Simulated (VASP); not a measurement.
Input of a VASP 6.6.1 run:

The input INCAR:

```
SYSTEM = TiAl14N16
ALGO = Normal ; EDIFF = 1E-6
ENCUT = 520 ; GGA = PE
GGA_COMPAT = .False. ; ISIF = 2
ISMEAR = -1 ; LASPH = .True.
LCHARG = .False. ; LREAL = Auto
LWAVE = .False. ; NBANDS = 88
NELECT = 136.0 ; NELM = 120
PREC = Accurate ; SIGMA = 0.01
```

The input KPOINTS:

```
Automatic mesh
0
Gamma
  1 1 1
  0.25 0.25 0.25
```

The input POSCAR:

```
TiAl14N16
1.0
    6.2595139100      0.0000000600      0.0000000000
   -3.1297570100      5.4208980300      0.0000000000
    0.0000000000      0.0000000000     10.0348065900
Ti N Al
1 16 14
Direct
    0.1906892629      0.1929789092      0.3399945948
    0.3772950070      0.1426680548      0.4581128653
    0.1429991325      0.3563861524      0.1823919558
    0.3300924711      0.1745517025      0.9372096926
    0.1719001726      0.3338334312      0.7083252613
    0.3474744677      0.6509052485      0.4292840088
    0.1495546731      0.8567689275      0.1982834429
    0.3272727401      0.6829604541      0.9431751290
    0.1731342157      0.8278438304      0.6907122661
    0.8590348692      0.1475842091      0.4221664824
    0.6477381993      0.3463534918      0.1888700079
    0.8220552822      0.1730899466      0.9426850348
    0.6818838018      0.3340758208      0.6896170781
    0.8500110815      0.6609609569      0.4407759094
    0.6534384647      0.8377545447      0.1843446591
    0.8296879406      0.6767954184      0.9386659240
    0.6720794906      0.8324201884      0.6896899246
    0.3370631581      0.1705811426      0.7419266065
    0.1632987896      0.3424297930      0.9952087178
    0.3200834338      0.6892444684      0.2474686460
    0.1849511925      0.8044565614      0.5024131711
    0.3337535164      0.6605604754      0.7520132981
    0.1637085792      0.8522163606      1.0093169120
    0.7947275185      0.1722683118      0.2372318767
    0.7094867773      0.3246834653      0.4992530703
    0.8454929927      0.1697777645      0.7521192294
    0.6554800183      0.3407335741      1.0042813391
    0.8163474712      0.6647843090      0.2480907806
    0.6701827360      0.8173101459      0.4967451994
    0.8398925464      0.6680378287      0.7493540541
    0.6600477934      0.8396116170      0.9981762887
```

Potentials or basis: VASP PAW PBE potentials, release 64 (Ti_sv, N, Al).

The run is started by

```bash
$ cat potpaw_PBE.64/Ti_sv/POTCAR potpaw_PBE.64/N/POTCAR potpaw_PBE.64/Al/POTCAR > POTCAR
$ mpirun -np 1 vasp_std > vasp.out
```

Question: Predict the largest force.

Answer: 0.289 eV/Å.

Forces in eV/Å, atoms in the order of the input:
```
Ti  -0.193 -0.109 -0.139
N    0.234 -0.033  0.167
N   -0.172  0.051  0.017
N    0.195 -0.112  0.080
N   -0.242  0.141  0.000
N    0.190  0.048  0.069
N   -0.229  0.096 -0.072
N    0.176 -0.098 -0.008
N   -0.156  0.106  0.032
N    0.172 -0.179  0.117
N   -0.098  0.129 -0.073
N    0.174 -0.104 -0.021
N   -0.129  0.085  0.021
N    0.094 -0.044 -0.154
N   -0.119  0.079  0.064
N    0.158 -0.095  0.049
N   -0.180  0.111 -0.142
Al   0.137 -0.083 -0.004
Al  -0.105  0.057  0.005
Al   0.131 -0.083 -0.044
Al  -0.067  0.116  0.032
Al   0.104 -0.092 -0.005
Al  -0.113  0.076 -0.024
Al   0.136 -0.040 -0.030
Al  -0.190 -0.045 -0.011
Al   0.122 -0.039 -0.009
Al  -0.123  0.058 -0.017
Al   0.079 -0.012  0.060
Al  -0.022  0.040  0.024
Al   0.148 -0.085  0.003
Al  -0.110  0.060  0.015
```

Caveat: the k points lie up to 0.58 Å⁻¹ apart; the cell carries a net charge on a neutralising background, which shifts energy and pressure.

Timing: the PBE single point behind this (31 atoms in its input) took 13 min of wall time on one MPI rank of AMD EPYC 7R13. The host was shared with other jobs.
